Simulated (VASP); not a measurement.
# GaP in VASP: settings compared, part 2 of 2

VASP 6.6.1. The steps go on from the part before.

## Step 4: Single point, PBEsol

This run uses another cell than the first one, of 20.11 Å³/atom.

File INCAR:

```
SYSTEM = GaP
ALGO = Normal
EDIFF = 1E-6
ENCUT = 520
GGA = PS
ISIF = 2
ISMEAR = -1
LASPH = .True.
LCHARG = .False.
LREAL = .False.
LWAVE = .False.
NBANDS = 16
NELM = 60
PREC = Accurate
SIGMA = 0.05
```

File KPOINTS:

```
k-points
0
Gamma
  6 6 6
  0 0 0
```

File POSCAR:

```
GaP
1.0
    0.0000000000      2.7193854568      2.7193854568
    2.7193854568      0.0000000000      2.7193854568
    2.7193854568      2.7193854568      0.0000000000
Ga P
1 1
Direct
    0.0000000000      0.0000000000      0.0000000000
    0.7500000000      0.7500000000      0.7500000000
```

On the command line:

```sh
$ cat potpaw_PBE.64/Ga_d/POTCAR potpaw_PBE.64/P/POTCAR > POTCAR
$ mpirun -np 1 vasp_std > vasp.out
```

It took 24 s on 1 thread of Intel Xeon 8259CL, shared host; peak memory 0.16 GiB.

The run converged. Its results:

- Free energy: -9.9062 eV
- Pressure: -0.1 GPa
- Band gap on the k mesh: 1.50 eV (least direct gap 1.80 eV)

Levels at points of the mesh, in eV from the valence-band top:
| k point | band 5 | band 6 | band 7 | band 8 | band 9 | band 10 | band 11 | band 12 | band 13 | band 14 |
| --- | --- | --- | --- | --- | --- | --- | --- | --- | --- | --- |
| (0.00, 0.00, 0.00) | -14.46 | -12.57 | 0.00 | 0.00 | 0.00 | 1.80 | 3.82 | 3.82 | 3.82 | 8.59 |
| (0.50, 0.00, 0.00) | -14.45 | -10.46 | -6.74 | -1.14 | -1.14 | 1.60 | 4.64 | 4.64 | 8.10 | 10.78 |
| (0.50, 0.50, 0.00) | -14.43 | -9.54 | -6.84 | -2.74 | -2.74 | 1.50 | 1.71 | 10.60 | 10.60 | 11.14 |

Caveat: the PAW data sets were made with another functional, which shifts forces and pressure a little.

## Step 5: Single point, PBEsol

File INCAR:

```
PREC     = Accurate       # precision mode
ENCUT    = 520            # plane-wave cutoff, eV
EDIFF    = 1E-6           # SCF threshold, eV
ISMEAR   = -1             # smearing method
SIGMA    = 0.05           # smearing width, eV
LREAL    = F              # projectors in reciprocal space
LASPH    = T              # aspherical terms in the spheres
NELM     = 100            # most SCF steps
ALGO     = Normal         # electronic algorithm
ISIF     = 2              # what is computed and relaxed
LWAVE    = F              # write WAVECAR
LCHARG   = F              # write CHGCAR
GGA      = PS             # functional
NBANDS   = 16             # bands
```

File KPOINTS:

```
regular mesh
0
Gamma
  6 6 6
```

File POSCAR:

```
GaP
1.0
    0.0000000000      2.7252500000      2.7252500000
    2.7252500000      0.0000000000      2.7252500000
    2.7252500000      2.7252500000      0.0000000000
Ga P
1 1
Direct
    0.0000000000      0.0000000000      0.0000000000
    0.7500000000      0.7500000000      0.7500000000
```

On the command line:

```sh
$ cat potpaw_PBE.64/Ga_d/POTCAR potpaw_PBE.64/P/POTCAR > POTCAR
$ mpirun -np 1 vasp_std > vasp.out
```

It took 25 s on 1 thread of Intel Xeon 8259CL, shared host; peak memory 0.16 GiB.

The run converged. Its results:

```yaml
Free_energy: -9.9057 eV
Pressure: -0.6 GPa
Band_gap_on_the_k_mesh: 1.51 eV (least direct gap 1.75 eV)
```

Levels at points of the mesh, in eV from the valence-band top:
```tsv
k point	band 7	band 8	band 9	band 10	band 11	band 12
(0.00, 0.00, 0.00)	0.00	0.00	0.00	1.75	3.82	3.82
(0.50, 0.00, 0.00)	-6.70	-1.13	-1.13	1.58	4.65	4.65
(0.50, 0.50, 0.00)	-6.81	-2.71	-2.71	1.51	1.71	10.55
```

Caveat: the PAW data sets were made with another functional, which shifts forces and pressure a little.

## Step 6: Single point, LDA

This run uses another cell than the first one, of 19.59 Å³/atom.

Edit INCAR of step 5 so:

```diff
@@ -7,3 +7,3 @@
 LASPH    = T              # aspherical terms in the spheres
-NELM     = 100            # most SCF steps
+NELM     = 60             # most SCF steps
 ALGO     = Normal         # electronic algorithm
@@ -12,3 +12,3 @@
 LCHARG   = F              # write CHGCAR
-GGA      = PS             # functional
+GGA      = CA             # functional
 NBANDS   = 16             # bands
```

File KPOINTS:

```
Automatic mesh
0
Gamma
  8 8 8
```

File POSCAR:

```
GaP
1.0
    0.0000000000      2.6957961195      2.6957961195
    2.6957961195      0.0000000000      2.6957961195
    2.6957961195      2.6957961195      0.0000000000
Ga P
1 1
Direct
    0.0000000000      0.0000000000      0.0000000000
    0.7500000000      0.7500000000      0.7500000000
```

Potentials or basis: VASP PAW LDA potentials, release 64 (Ga_d, P).

On the command line:

```sh
$ cat potpaw_LDA.64/Ga_d/POTCAR potpaw_LDA.64/P/POTCAR > POTCAR
$ mpirun -np 1 vasp_std > vasp.out
```

It took 34 s on 1 thread of Intel Xeon 8259CL, shared host; peak memory 0.15 GiB.

It converged, with:

* Free energy: -10.4508 eV
* Pressure: 0.1 GPa
* Band gap on the k mesh: 1.43 eV (least direct gap 1.91 eV)

Levels at points of the mesh, in eV from the valence-band top:
```
           k point  band 5  band 6  band 7  band 8  band 9  band 10  band 11  band 12  band 13  band 14
(0.00, 0.00, 0.00)  -14.66  -12.76    0.00    0.00    0.00     1.91     3.78     3.78     3.78     8.64
(0.50, 0.00, 0.00)  -14.65  -10.57   -6.90   -1.18   -1.18     1.62     4.62     4.62     8.11    10.88
(0.50, 0.50, 0.00)  -14.63   -9.60   -7.00   -2.82   -2.82     1.43     1.65    10.70    10.70    11.27
```

## Step 7: Summary

```csv
task,level,potentials or basis,spin,cell,k mesh,cutoff (eV),smearing,tolerance level,purpose,passes,dipole correction,gap on the mesh (eV),pressure (GPa)
relaxation of cell and atoms,PBE,"VASP PAW PBE potentials, release 64 (Ga_d, P)","non-collinear, zero start, SOC","relaxed from a = 3.854 Å, angles 60.0°, 2 atoms, atomic positions A",9 × 9 × 9,750,gaussian 0.03 eV,standard,cell,3,-,-,0.0
single point,PBE,"VASP PAW PBE potentials, release 64 (Ga_d, P)",off,"a = 3.854 Å, angles 60.0°, 2 atoms, atomic positions B",7 × 7 × 7,450,gaussian 0.02 eV,-,-,-,-,1.55,2.4
single point,PBEsol,"VASP PAW PBE potentials, release 64 (Ga_d, P)",off,"a = 3.846 Å, angles 60.0°, 2 atoms, atomic positions A",6 × 6 × 6,520,fermi-dirac 0.05 eV,-,-,-,no,1.50,-0.1
single point,PBEsol,"VASP PAW PBE potentials, release 64 (Ga_d, P)",off,"a = 3.854 Å, angles 60.0°, 2 atoms, atomic positions A",6 × 6 × 6,520,fermi-dirac 0.05 eV,-,-,-,no,1.51,-0.6
single point,LDA,"VASP PAW LDA potentials, release 64 (Ga_d, P)",off,"a = 3.812 Å, angles 60.0°, 2 atoms, atomic positions A",8 × 8 × 8,520,fermi-dirac 0.05 eV,-,-,-,no,1.43,0.1
```

Caveats: the PAW data sets were made with another functional, which shifts forces and pressure a little (at least some runs); an odd mesh through Γ misses points on the zone boundary, where band edges can lie (at least some runs).

Total energies depend on the potentials used, so only differences within one code and one set of settings carry meaning.

## Step 8: Against experiment

Step 4. A measured gap of GaP is 2.34 eV (indirect; 10 K; quoted in “Stacking defects in GaP nanowires: Electronic structure and optical properties”, 2018, arxiv:1810.01194); the calculated 1.50 eV misses it by -0.84 eV. Spin-orbit coupling on Ga is left out. The value is that of PBEsol on a finite k mesh, which can miss the band edges, without temperature or zero-point motion. Semilocal functionals fall short of measured gaps as a rule.

Step 5. Against the measured gap of GaP, 2.34 eV (indirect; 10 K; quoted in “Stacking defects in GaP nanowires: Electronic structure and optical properties”, 2018, arxiv:1810.01194), the calculated 1.51 eV is off by -0.83 eV. Spin-orbit coupling on Ga is left out. The value is that of PBEsol on a finite k mesh, which can miss the band edges, without temperature or zero-point motion. Semilocal functionals fall short of measured gaps as a rule.

Step 6. A measured gap of GaP is 2.34 eV (indirect; 10 K; quoted in “Stacking defects in GaP nanowires: Electronic structure and optical properties”, 2018, arxiv:1810.01194); the calculated 1.43 eV misses it by -0.91 eV. Spin-orbit coupling on Ga is left out. The value is that of LDA on a finite k mesh, which can miss the band edges, without temperature or zero-point motion. Semilocal functionals fall short of measured gaps as a rule.
